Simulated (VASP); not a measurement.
Write the native input for VASP 6.6.1 that does the following.

```yaml
Task: single point
Functional: PBE
Dispersion: D3(BJ)
Potentials_or_basis: VASP PAW PBE potentials, release 64 (Sn_d, S)
Cutoff: 400 eV
k_mesh: 9 × 9 × 1
Occupations: gaussian, width 0.02 eV
Spin: no spin polarisation
Dipole_correction: yes
Further_INCAR_settings: ALGO = Normal; EDIFF = 1e-06; NBANDS = 20; NELMDL = -8
```

The structure of SnS2 lies in POSCAR:

```
SnS2
1.0
    3.5811900005      0.0000000000      0.0000000000
   -1.7905950002      3.1014015162      0.0000000000
    0.0000000000      0.0000000000     32.0000000000
Sn S
1 2
Direct
    0.0000000000      0.0000000000      0.5000000000
    0.3333333333      0.6666666667      0.5504395166
    0.3333333333      0.6666666667      0.4495604834
```

These files were run (other wordings do the same):

INCAR

```
PREC = Accurate
ENCUT = 400
EDIFF = 1E-6
ISMEAR = 0
SIGMA = 0.02
LREAL = False
LASPH = True
NELM = 120
ALGO = Normal
ISIF = 2
LWAVE = False
LCHARG = False
LDIPOL = True
IDIPOL = 3
DIPOL = 0.5 0.5 0.500
GGA = PE
IVDW = 12
NBANDS = 20
GGA_COMPAT = False
NELMDL = -8
```

KPOINTS

```
regular mesh
0
Gamma
  9 9 1
```

Potentials or basis: VASP PAW PBE potentials, release 64 (Sn_d, S).

Command:

```console
$ cat potpaw_PBE.64/Sn_d/POTCAR potpaw_PBE.64/S/POTCAR > POTCAR
$ mpirun -np 1 vasp_std > vasp.out
```

Results of the run:

The largest force is 0.010 eV/Å and the band gap on the k mesh is 0.86 eV (least direct gap 1.19 eV). The dispersion energy per atom is -0.235 eV.

Caveat: spin-orbit coupling is left out, which moves the levels of the heavy elements.

Wall time 120 s on 1 thread of Intel(R) Xeon(R) Processor (Emerald Rapids), with other jobs on the host, peak memory 0.35 GiB.
